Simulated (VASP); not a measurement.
Here is a VASP 6.6.1 calculation.

Contents of INCAR:

```
SYSTEM = TaO2
PREC     = Accurate       ! precision mode
ENCUT    = 520            ! plane-wave cutoff, eV
EDIFF    = 1E-6           ! SCF threshold, eV
ISMEAR   = 0              ! smearing method
SIGMA    = 0.1            ! smearing width, eV
LREAL    = .False.        ! projectors in reciprocal space
LASPH    = .True.         ! aspherical terms in the spheres
NELM     = 120            ! most SCF steps
ALGO     = Normal         ! electronic algorithm
ISIF     = 2              ! what is computed and relaxed
LWAVE    = .False.        ! write WAVECAR
LCHARG   = .False.        ! write CHGCAR
LDIPOL   = .True.       
IDIPOL   = 3            
DIPOL    = 0.5 0.5 0.500
GGA      = PE             ! functional
IVDW     = 12             ! dispersion correction
NBANDS   = 18             ! bands
GGA_COMPAT= .False.      
NELMDL   = -8
```

KPOINTS

```
Automatic mesh
0
Gamma
  18 18 1
  0 0 0
```

POSCAR

```
TaO2
1.0
    3.0250000000      0.0000000000      0.0000000000
   -1.5125000000      2.6197268464      0.0000000000
    0.0000000000      0.0000000000     32.0000000000
Ta O
1 2
Direct
    0.0000000000      0.0000000000      0.5000000000
    0.3333333333      0.6666666667      0.5369687500
    0.3333333333      0.6666666667      0.4630312500
```

Potentials or basis: VASP PAW PBE potentials, release 64 (Ta_pv, O).

Run with:

```console
$ cat potpaw_PBE.64/Ta_pv/POTCAR potpaw_PBE.64/O/POTCAR > POTCAR
$ mpirun -np 1 vasp_std > vasp.out
```

(1) What does it give for the dispersion energy per atom?

(2) Predict the band gap on the k mesh.

Answers

(1) -0.136 eV.

(2) zero (an odd number of electrons rules out a gap without spin polarisation).

Caveat: spin-orbit coupling is left out, which moves the levels of the heavy elements; an odd number of electrons without spin polarisation forces a metal; a magnetic or distorted state may lie lower.

The PBE+D3(BJ) single point behind this (3 atoms in its input) needed 6.2 min on one MPI rank of Intel Xeon 8259CL. The host was shared with other jobs, which can slow a run.
